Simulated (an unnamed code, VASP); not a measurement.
Pd: VASP beside the unnamed code

```
CELL_PARAMETERS angstrom
0.00000 1.92114 1.92114
1.92114 0.00000 1.92114
1.92114 1.92114 0.00000
ATOMIC_POSITIONS crystal
Pd 0.00000 0.00000 0.00000
```

Alike in both runs: functional LDA; k mesh 14 × 14 × 14; occupations fermi-dirac, width 0.1 eV; no spin polarisation.

The unnamed code relaxed the structure, and its values are those at the end. VASP's run is a single point on that final structure, the one shown.

```csv
,VASP,unnamed code
version,VASP 6.6.1,unnamed code
potentials or method,"VASP PAW LDA potentials, release 64 (Pd), cutoff 520 eV","plane waves (420 eV) with PAW, scalar-relativistic"
valence electrons in the cell,10,18
```

```tsv
	VASP	unnamed code	unnamed code less VASP
pressure (GPa)	0.3	0.0	-0.30
```

LDA's correlation is that of Perdew and Zunger in VASP and of Perdew and Wang (1992) in the unnamed code. VASP's potentials hold 10 valence electrons a cell and the unnamed code's 18, so a difference there can come from the potentials and not from the codes.
